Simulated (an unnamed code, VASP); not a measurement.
One calculation of Si2N, two programs

The input INCAR:

```
SYSTEM = Si2N
PREC = Accurate ; ENCUT = 600
EDIFF = 1E-6 ; ISMEAR = -1
SIGMA = 0.025 ; LREAL = .FALSE.
LASPH = .TRUE. ; NELM = 120
ALGO = Normal ; ISIF = 2
LWAVE = .FALSE. ; LCHARG = .TRUE.
GGA = PE ; LELF = .TRUE.
LVHAR = .TRUE. ; NBANDS = 14
GGA_COMPAT = .FALSE.
```

The input KPOINTS:

```
regular mesh
0
G
  6 6 5
  0 0 0
```

File POSCAR:

```
Si2N
1.0
    3.3986730000      0.0000000000      0.0000000000
   -1.6993370000      2.9433380000      0.0000000000
    0.0000000000      0.0000000000      3.5885750000
Si N
2 1
Direct
    0.3333000000      0.6667000000      0.5000000000
    0.6666000000      0.3333000000      0.5000000000
    0.0000000000      0.0000000000      0.0000000000
```

Input for the unnamed code:

```yaml
crystal:
  lattice:
    - [3.398673, 0.0, 0.0]
    - [-1.699337, 2.943338, 0.0]
    - [0.0, 0.0, 3.588575]
  atoms:
    - { symbol: Si, position: [0.3333, 0.6667, 0.5] }
    - { symbol: Si, position: [0.6666, 0.3333, 0.5] }
    - { symbol: "N", position: [0.0, 0.0, 0.0] }
  symmetry: { tolerance: 0.0003 }
kpoints:
  mp_grid: { grid: [6, 6, 5], shift: [0, 0, 0] }
scf:
  occupations: { method: fermi_dirac, width: 0.025 }
hamiltonian:
  pseudopotentials: { kind: paw }
  xc: pbe
basis:
  ecutwfc: 420
output:
  forces: true
  stress: true
  eigenvalues: true
```

Alike in both runs: task single point; functional PBE; k mesh 6 × 6 × 5; occupations fermi-dirac, width 0.025 eV; no spin polarisation.

```csv
,VASP,unnamed code
version,VASP 6.6.1,unnamed code
potentials or method,"VASP PAW PBE potentials, release 64 (Si, N), cutoff 600 eV",PAW plane waves
valence electrons in the cell,13,13
```

The unnamed code gave:

* gap on the k mesh at the Fermi level (eV): none
* rms of the force components (eV/Å): 0.000

**Question.** Which values does VASP return?

**Answer.** gap on the k mesh at the Fermi level (eV): none; rms of the force components (eV/Å): 0.004.

Atom by atom the forces differ by 0.004 eV/Å (rms over components). A gap of «none» marks a metal or a gap that the smearing closes. The functional is the same, so the differences come from potentials, cutoffs and numerics. The unnamed code's warnings: structure snapped to symmetry.

Cost of the runs:

|  | unnamed code | VASP |
| --- | --- | --- |
| wall time | 0.77 s | not given |
| run on | 1 thread | 1 core |
| processor | Arm Neoverse V1 | AMD EPYC 7R43 (Zen 3) |
| launch command | `dft run input.yaml --threads 1 --pin off --max-ram 2560MiB --backend cpu --events-out ev --progress --plain --runs-dir out` | `mpirun -np 1 vasp_std > vasp.out` |

Each time is that of a single run on a host shared with other jobs, which can slow it. A run may also have computed things that aren't shown. The unnamed code was a development build.
